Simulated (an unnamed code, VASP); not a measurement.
**Two plane-wave programs on CsGa**

File INCAR:

```
SYSTEM = CsGa
PREC = Accurate
ENCUT = 600
EDIFF = 1E-7
ISMEAR = -1
SIGMA = 0.05
LREAL = .FALSE.
LASPH = .TRUE.
NELM = 100
ALGO = Normal
ISIF = 3
LWAVE = .FALSE.
LCHARG = .FALSE.
GGA = PS
IBRION = 2
NSW = 70
EDIFFG = -0.005
```

KPOINTS

```
Automatic mesh
0
G
  6 6 6
  0 0 0
```

The input POSCAR:

```
CsGa
1.0
    0.0000000000      5.0141011276      5.0141011276
    5.0141011276      0.0000000000      5.0141011276
    5.0141011276      5.0141011276      0.0000000000
Cs Ga
2 2
Direct
    0.1250000000      0.1250000000      0.1250000000
   -0.1250000000     -0.1250000000     -0.1250000000
    0.3750000000      0.3750000000      0.3750000000
   -0.3750000000     -0.3750000000     -0.3750000000
```

Input for the unnamed code:

```yaml
crystal:
  lattice:
    - [0.0, 5.0141011276, 5.0141011276]
    - [5.0141011276, 0.0, 5.0141011276]
    - [5.0141011276, 5.0141011276, 0.0]
  atoms:
    - { symbol: Cs, position: [0.125, 0.125, 0.125] }
    - { symbol: Cs, position: [-0.125, -0.125, -0.125] }
    - { symbol: Ga, position: [0.375, 0.375, 0.375] }
    - { symbol: Ga, position: [-0.375, -0.375, -0.375] }
kpoints:
  mp_grid: { grid: [6, 6, 6] }
scf:
  occupations: { method: fermi_dirac, width: 0.05 }
hamiltonian:
  xc: pbesol
  pseudopotentials: { kind: paw }
output:
  forces: true
  stress: true
relax:
  f_tol: 0.005
  max_steps: 50
  cell: {}
```

Alike in both runs: task relaxation of cell and atoms; functional PBEsol; k mesh 6 × 6 × 6; occupations fermi-dirac, width 0.05 eV; no spin polarisation.

|  | VASP | unnamed code |
| --- | --- | --- |
| version | VASP 6.6.1 | unnamed code |
| potentials or method | VASP PAW PBE potentials, release 64 (Cs_sv, Ga_d) | PAW with the unnamed code's default frozen-core files, scalar-relativistic |
| plane-wave cutoff (eV) | 600 | 420 |
| valence electrons in the cell | 44 | 44 |

|  | VASP | unnamed code | unnamed code less VASP |
| --- | --- | --- | --- |
| relaxed volume (Å³/atom) | 33.15 | 32.83 | -0.326 |
| relaxed cell length with the largest relative difference (Å) | 5.724 | 5.705 | -0.0188 |

VASP's potentials were made for PBE, not for PBEsol.

Neither program's run includes spin-orbit coupling. Noted on VASP's run: the volume moved by over 15 %.

How long it took:

- unnamed code: 52 s of wall time on 1 thread of an Intel Xeon Platinum 8259CL (Skylake/Cascade Lake), started by `dft run input.yaml --threads 1 --pin off --max-ram 3072MiB --backend cpu --events-out ev --progress --plain --runs-dir out`.

Each run was timed once on a shared host, so it is rough. The unnamed code's time covers its whole relaxation, of 8 steps. The unnamed code was a development build. These times show the scale of the cost.
